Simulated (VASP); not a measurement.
# Zn4Se3S (Cm) in VASP: single point with LDA

Aim: the single point of Zn4Se3S with LDA.

Program: VASP 6.6.1. These are calculated values, not measurements. Logs are shortened: lines on timing, memory, paths and dates and some standing lists are left out, and cuts for length are marked.

### Step 1. The cell of the first run

It takes space group Cm (No. 8, monoclinic). The conventional cell has a = 12.970 Å, b = 3.922 Å, c = 6.716 Å, α = 90.00°, β = 100.91°, γ = 90.00°. Within 3.0 Å of Zn (site symmetry m) lie 1 S at 2.30 Å and 3 Se at 2.40 to 2.41 Å. Within 3.1 Å of Zn (site symmetry m) lie 2 S at 2.34 Å and 2 Se at 2.42 to 2.43 Å. Within 3.2 Å of Zn (site symmetry m) lie 4 Se at 2.40 to 2.41 Å. Within 3.1 Å of Zn (site symmetry m) lie 1 S at 2.32 Å and 3 Se at 2.42 Å. Within 3.0 Å of S (site symmetry m) lie 4 Zn at 2.30 to 2.34 Å. Within 3.2 Å of Se (site symmetry m) lie 4 Zn at 2.40 to 2.42 Å. Within 3.2 Å of Se (site symmetry m) lie 4 Zn at 2.41 to 2.43 Å. Within 3.2 Å of Se (site symmetry m) lie 4 Zn at 2.40 to 2.42 Å.

### Step 2. Single point, LDA (strained cell)

The input, INCAR:

```
ALGO = Normal
EDIFF = 1E-7
ENCUT = 520
GGA = CA
ISIF = 2
ISMEAR = 0
LASPH = True
LCHARG = False
LREAL = False
LWAVE = False
NBANDS = 46
NELM = 80
PREC = Accurate
SIGMA = 0.02
```

The input, KPOINTS:

```
k-points
0
Gamma
  8 8 4
```

The input, POSCAR:

```
Zn4Se3S
1.0
   -2.7733727182      2.7733727182      0.0000000000
   -2.7743839938     -5.5477567119      2.7245988832
    2.7744642288      2.7744642288      5.4504272799
Zn S Se
4 1 3
Direct
    0.0075424079      0.0150848158      0.0019801855
    0.7460620027      0.4921240054      0.2386217556
    0.4981618368     -0.0036763264      0.4997065189
    0.2483191686      0.4966383372      0.7599658587
    0.1883766630      0.3767533260      0.0636094955
    0.9357423450      0.8714846900      0.3078625210
    0.6874021008      0.3748042016      0.5618642514
    0.4383934753      0.8767869506      0.8163894133
```

Potentials or basis: VASP PAW LDA potentials, release 64 (Zn, S, Se).

On the command line:

```sh
$ cat potpaw_LDA.64/Zn/POTCAR potpaw_LDA.64/S/POTCAR potpaw_LDA.64/Se/POTCAR > POTCAR
$ mpirun -np 1 vasp_std > vasp.out
```

OUTCAR:

```text
EDIFF = 1E-7
   ENCUT = 520
   GGA = CA
   ISIF = 2
   ISMEAR = 0
   LASPH = True
   LREAL = False
   NELM = 80
   PREC = Accurate

 ion  position               nearest neighbor table
   1  0.008  0.015  0.002-   5 2.30   8 2.40   8 2.40   6 2.41
   2  0.746  0.492  0.239-   5 2.34   5 2.34   6 2.42   7 2.43
   3  0.498  0.996  0.500-   8 2.40   6 2.40   6 2.40   7 2.41
   4  0.248  0.497  0.760-   5 2.32   7 2.42   7 2.42   8 2.42
   5  0.188  0.377  0.064-   1 2.30   4 2.32   2 2.34   2 2.34
   6  0.936  0.871  0.308-   3 2.40   3 2.40   1 2.41   2 2.42
   7  0.687  0.375  0.562-   3 2.41   4 2.42   4 2.42   2 2.43
   8  0.438  0.877  0.816-   3 2.40   1 2.40   1 2.40   4 2.42

  LATTYP: Found a base centered monoclinic cell.
 ALAT       =    12.9695723965
 B/A-ratio  =     0.3024109964
 C/A-ratio  =     0.5178148038
 COS(beta)  =    -0.1891873479

  Lattice vectors:

 A1 = (  -5.5477567120,  -2.7743839937,   2.7245988832)
 A2 = (  -2.7743839938,  -5.5477567119,   2.7245988832)
 A3 = (   2.7744642288,   2.7744642288,   5.4504272799)

Analysis of symmetry for initial positions (statically):
=====================================================================
 Subroutine PRICEL returns:
 Original cell was already a primitive cell.

 Routine SETGRP: Setting up the symmetry group for a
 base centered monoclinic supercell.

 Subroutine GETGRP returns: Found  2 space group operations
 (whereof  2 operations were pure point group operations)
 out of a pool of  4 trial point group operations.

The static configuration has the point symmetry C_1h.

Analysis of symmetry for dynamics (positions and initial velocities):
=====================================================================
 Subroutine PRICEL returns:
 Original cell was already a primitive cell.

 Routine SETGRP: Setting up the symmetry group for a
 base centered monoclinic supercell.

 Subroutine GETGRP returns: Found  2 space group operations
 (whereof  2 operations were pure point group operations)
 out of a pool of  4 trial point group operations.

The dynamic configuration has the point symmetry C_1h.

 Subroutine INISYM returns: Found  2 space group operations
 (whereof  2 operations are pure point group operations),
 and found     1 'primitive' translations

----------------------------------------------------------------------------------------

                                     Primitive cell

  volume of cell :     167.7276

  direct lattice vectors                    reciprocal lattice vectors
    -2.773372718  2.773372718  0.000000000    -0.225347270  0.135224533  0.045875726
    -2.774383994 -5.547756712  2.724598883    -0.090122737 -0.090122737  0.091751452
     2.774464229  2.774464229  5.450427280     0.045051203  0.045051203  0.137606477

  length of vectors
     3.922141312  6.774824732  6.715836586     0.266780150  0.157043129  0.151640246

  position of ions in fractional coordinates (direct lattice)
     0.007542408  0.015084816  0.001980186
     0.746062003  0.492124005  0.238621756
     0.498161837  0.996323674  0.499706519
     0.248319169  0.496638337  0.759965859
     0.188376663  0.376753326  0.063609496
     0.935742345  0.871484690  0.307862521
     0.687402101  0.374804202  0.561864251
     0.438393475  0.876786951  0.816389413

  ion indices of the primitive-cell ions
   primitive index   ion index
                 1           1
                 2           2
                 3           3
                 4           4
                 5           5
                 6           6
                 7           7
                 8           8

----------------------------------------------------------------------------------------

 KPOINTS: k-points

Automatic generation of k-mesh.
 Grid dimensions read from file:
 generate k-points for:    8    8    4

 Generating k-lattice:

  Cartesian coordinates                     Fractional coordinates (reciprocal lattice)
    -0.028168409  0.016903067  0.005734466     0.125000000  0.000000000  0.000000000
    -0.011265342 -0.011265342  0.011468932     0.000000000  0.125000000  0.000000000
     0.011262801  0.011262801  0.034401619     0.000000000 -0.000000000  0.250000000

  Length of vectors
     0.033347519  0.019630391  0.037910062

  Shift w.r.t. Gamma in fractional coordinates (k-lattice)
     0.000000000  0.000000000  0.000000000

 Subroutine IBZKPT returns following result:
 ===========================================

 Found     78 irreducible k-points:

 Following reciprocal coordinates:
            Coordinates               Weight
  0.000000  0.000000  0.000000      1.000000
  0.125000 -0.000000 -0.000000      4.000000
  0.250000 -0.000000 -0.000000      4.000000
  0.375000 -0.000000 -0.000000      4.000000
  0.500000 -0.000000 -0.000000      2.000000
  0.000000  0.125000 -0.000000      2.000000
[... 16 lines left out ...]
  0.125000 -0.000000  0.250000      4.000000
  0.250000 -0.000000  0.250000      4.000000
 [... further k-points ...]
   k-points           NKPTS =     78   k-points in BZ     NKDIM =     78   number of bands    NBANDS=     46
   number of dos      NEDOS =    301   number of ions     NIONS =      8
   total plane-waves  NPLWV =  75000
   dimension x,y,z NGX =    30 NGY =   50 NGZ =   50
   dimension x,y,z NGXF=    60 NGYF=  100 NGZF=  100
   ions per type =               4   1   3
   NGX,Y,Z   is equivalent  to a cutoff of  12.72, 12.27, 12.38 a.u.
   NGXF,Y,Z  is equivalent  to a cutoff of  25.43, 24.54, 24.75 a.u.
 SYSTEM =  unknown system
   PREC   = accura    normal or accurate (medium, high low for compatibility)
   ISTART =      0    job   : 0-new  1-cont  2-samecut
   ICHARG =      2    charge: 1-file 2-atom 10-const
   ISPIN  =      1    spin polarized calculation?
   LNONCOLLINEAR =      F non collinear calculations
   LSORBIT =      F    spin-orbit coupling
   LASPH  =      T    aspherical Exc in radial PAW
   ENCUT  =  520.0 eV  38.22 Ry    6.18 a.u.   7.29 12.60 12.49*2*pi/ulx,y,z
   NELM   =     80;   NELMIN=  2; NELMDL= -5     # of ELM steps
   EDIFF  = 0.1E-06   stopping-criterion for ELM
   LREAL  =      F    real-space projection
   EDIFFG = 0.1E-05   stopping-criterion for IOM
   NSW    =      0    number of steps for IOM
   IBRION =     -1    ionic relax: 0-MD 1-quasi-New 2-CG
   NFREE  =      0    steps in history (QN), initial steepest desc. (CG)
   ISIF   =      2    stress and relaxation
   ISYM   =      2    0-nonsym 1-usesym 2-fastsym
   POTIM  = 0.5000    time-step for ionic-motion
   TEBEG  =    0.0;   TEEND  =   0.0 temperature during run
   PSTRESS=    0.0 pullay stress
   NELECT =      72.0000    total number of electrons
   NUPDOWN=      -1.0000    fix difference up-down
   EMIN   =  10.00;   EMAX   =-10.00  energy-range for DOS
   EFERMI =   0.00;   METHOD = LEGACY
   ISMEAR =     0;   SIGMA  =   0.02  broadening in eV -4-tet -1-fermi 0-gaus
   EFERMI_NEDOS =   21; number of points for ismear=-14 and -15
   IALGO  =     38    algorithm
   IMIX   =      4    mixing-type and parameters
     AMIX     =   0.40;   BMIX     =  1.00
     AMIX_MAG =   1.60;   BMIX_MAG =  1.00
  volume/ion in A,a.u.               =      20.97       141.49
  Fermi-wavevector in a.u.,A,eV,Ry     =   1.234954  2.333725 20.750407  1.525112
  Thomas-Fermi vector in A             =   2.369623
   LORBIT       =      0    0 simple, 1 ext, 2 COOP (PROOUT), +10 PAW based schemes
   GGA     = CA    functional components
   LHFCALC =     F    Hartree Fock is set to
   AEXX    =    0.0000 exact exchange contribution
   IVDW    =     0    specifies the selected vdW correction
   LEPSILON=     F    determine dielectric tensor
   LRPA    =     F    only Hartree local field effects (RPA)
 non-spin polarized calculation
 Gauss-broadening in eV      SIGMA  =   0.02
  energy-cutoff  :      520.00
  volume of cell :      167.73
 maximum number of plane-waves:      4546
 NGX is ok and might be reduce to    30

 number of electron      72.0000030 magnetization

 Free energy of the ion-electron system (eV)
  ---------------------------------------------------
  ext. energy  EPLUGINS =         0.00000000
  ---------------------------------------------------
  free energy    TOTEN  =       -30.26802064 eV

  energy without entropy =      -30.26802064  energy(sigma->0) =      -30.26802064

 E-fermi :   2.1875     XC(G=0):  -9.9947

 val. band max:        2.1067173289   @ k =   0.0000   0.0000   0.0000
 cond. band min:       3.4729886336   @ k =   0.0000   0.0000   0.0000
 fundamental gap:      1.3662713047
 Fermi energy:         2.1874908579

 k-point     1 :       0.0000    0.0000    0.0000
  band No.  band energies     occupation
      1     -11.5245      2.00000
      2     -10.6063      2.00000
      3     -10.4621      2.00000
      4     -10.4412      2.00000
      5      -4.8276      2.00000
      6      -4.8220      2.00000
[... 38 lines left out ...]
     45       7.9158      0.00000
     46       8.3654      0.00000

 k-point     2 :       0.1250   -0.0000   -0.0000
  band No.  band energies     occupation
      1     -11.4403      2.00000
      2     -10.5743      2.00000
      3     -10.4586      2.00000
      4     -10.3989      2.00000
      5      -4.8283      2.00000
      6      -4.7977      2.00000
[... 38 lines left out ...]
     45       8.0987      0.00000
     46       8.2150      0.00000

 k-point     3 :       0.2500   -0.0000   -0.0000
  band No.  band energies     occupation
      1     -11.2077      2.00000
      2     -10.4929      2.00000
      3     -10.4146      2.00000
      4     -10.3531      2.00000
      5      -4.8140      2.00000
      6      -4.7711      2.00000
[... 1018 lines left out ...]
     45       8.2972      0.00000
     46       8.4995      0.00000

 k-point    24 :       0.2500   -0.0000    0.2500
  band No.  band energies     occupation
      1     -11.1076      2.00000
      2     -10.6305      2.00000
      3     -10.4676      2.00000
      4     -10.2825      2.00000
      5      -4.7950      2.00000
      6      -4.7612      2.00000
[... 38 lines left out ...]
     45       8.5854      0.00000
     46       8.6741      0.00000

 [... further k-points ...]
[... 5 lines left out ...]
  --------------------------------------------------------------------------------------
  -------------------------------------------------------------------------------------
  Total       -0.5527018     -0.5527018      0.1643497     -0.0019709      0.0008669      0.0008669
  in kB       -5.2795515     -5.2795515      1.5699116     -0.0188267      0.0082808      0.0082812
  external PRESSURE =      -2.9963971 kB  Pullay stress =       0.0000000 kB

 VOLUME and BASIS-vectors are now :
 -----------------------------------------------------------------------------
  energy-cutoff  :      520.00
  volume of cell :      167.73
      direct lattice vectors                 reciprocal lattice vectors
    -2.773372718  2.773372718  0.000000000    -0.225347270  0.135224533  0.045875726
    -2.774383994 -5.547756712  2.724598883    -0.090122737 -0.090122737  0.091751452
     2.774464229  2.774464229  5.450427280     0.045051203  0.045051203  0.137606477

 POSITION                                       TOTAL-FORCE (eV/Angst)
 -----------------------------------------------------------------------------------
     -0.05728     -0.05728      0.05189        -0.005449     -0.005449      0.004468
     -2.77240      0.00097      2.64143         0.000282      0.000282     -0.008339
     -2.75936     -2.75936      5.43820         0.000249      0.000249     -0.000515
      0.04195      0.04195      5.49528         0.004984      0.004984      0.005906
     -1.39121     -1.39121      1.37320        -0.000574     -0.000574      0.002846
     -4.15884     -1.38547      4.05243         0.000501      0.000501     -0.003308
     -1.38740      1.38597      4.08359        -0.002238     -0.002238     -0.000477
     -1.38333     -1.38333      6.83856         0.002245      0.002245     -0.000581
 -----------------------------------------------------------------------------------
    total drift:                                0.000109      0.000192     -0.000644

  FREE ENERGIE OF THE ION-ELECTRON SYSTEM (eV)
  ---------------------------------------------------
  free  energy   TOTEN  =       -30.2680206378 eV

  energy  without entropy=      -30.2680206378  energy(sigma->0) =      -30.26802064
```

Run time: 14 min. Hardware: 1 thread of Intel Xeon (Emerald Rapids), shared host; peak memory 0.56 GiB.

Results:

- Free energy: -30.2680 eV
- Pressure: -0.3 GPa
- Largest force: 0.009 eV/Å
- Band gap on the k mesh: 1.37 eV

Forces on the atoms (eV/Å):
```
Zn  -0.005 -0.005  0.004
Zn   0.000  0.000 -0.008
Zn   0.000  0.000 -0.001
Zn   0.005  0.005  0.006
S   -0.001 -0.001  0.003
Se   0.001  0.001 -0.003
Se  -0.002 -0.002  0.000
Se   0.002  0.002 -0.001
```

Caveat: the cell differs from its parent crystal (strained cell).
